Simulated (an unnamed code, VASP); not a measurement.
One calculation of HfO2, two programs

The input INCAR:

```
ALGO = Normal ; DIPOL = 0.5 0.5 0.500
EDIFF = 1E-6 ; ENCUT = 520
GGA = PE ; GGA_COMPAT = F
IDIPOL = 3 ; ISIF = 2
ISMEAR = 0 ; IVDW = 12
LASPH = T ; LCHARG = F
LDIPOL = T ; LREAL = F
LWAVE = F ; NBANDS = 18
NELM = 120 ; NELMDL = -8
PREC = Accurate ; SIGMA = 0.02
```

File KPOINTS:

```
k-points
0
Gamma
  9 9 1
```

POSCAR

```
HfO2
1.0
    2.9830000000      0.0000000000      0.0000000000
   -1.4915000000      2.5833537795      0.0000000000
    0.0000000000      0.0000000000     32.0000000000
Hf O
1 2
Direct
    0.0000000000      0.0000000000      0.5000000000
    0.3333333333      0.6666666667      0.5283125000
    0.6666666667      0.3333333333      0.4716875000
```

Input for the unnamed code:

```yaml
crystal:
  lattice:
    - [2.983, 0.0, 0.0]
    - [-1.4915, 2.5833537795, 0.0]
    - [0.0, 0.0, 32.0]
  atoms:
    - { symbol: Hf, position: [0.0, 0.0, 0.5] }
    - { symbol: O, position: [0.3333333333, 0.6666666667, 0.5283125] }
    - { symbol: O, position: [0.6666666667, 0.3333333333, 0.4716875] }
  periodic: [true, true, false]
basis:
  ecutwfc: 420
kpoints:
  mp_grid: { grid: [9, 9, 1] }
hamiltonian:
  xc: pbe
  pseudopotentials: { kind: paw, paw: { folder: soft_1 } }
  dispersion: d3bj
scf:
  occupations: { method: gaussian, width: 0.02 }
output:
  forces: true
  stress: true
  eigenvalues: true
```

Alike in both runs: task single point; functional PBE; dispersion D3(BJ); k mesh 9 × 9 × 1; occupations gaussian, width 0.02 eV; no spin polarisation.

|  | VASP | unnamed code |
| --- | --- | --- |
| version | VASP 6.6.1 | unnamed code |
| potentials or method | VASP PAW PBE potentials, release 64 (Hf_pv, O), cutoff 520 eV | scalar-relativistic, plane waves, PAW |
| valence electrons in the cell | 22 | 38 |

VASP gave:

- gap on the k mesh at the Fermi level (eV): 5.89
- least direct gap on the mesh (eV): 6.15
- rms of the force components (eV/Å): 2.163

Q: Estimate the unnamed code's values.

A: gap on the k mesh at the Fermi level (eV): 5.79; least direct gap on the mesh (eV): 6.06; rms of the force components (eV/Å): 2.288.

Atom by atom the forces differ by 0.125 eV/Å (rms over components). VASP's potentials hold 22 valence electrons a cell and the unnamed code's 38, so a difference there can come from the potentials and not from the codes.

Spin-orbit coupling is off throughout.

Time and hardware:

- unnamed code: 5.7 s of wall time on 1 thread of an Arm Neoverse V2, started by `dft run input.yaml --threads 1 --pin off --max-ram 3072MiB --backend cpu --events-out ev --progress --plain --runs-dir out`.

Each time is that of a single run on a host shared with other jobs, which can slow it. A run may also have computed things that aren't shown. The unnamed code was a development build.
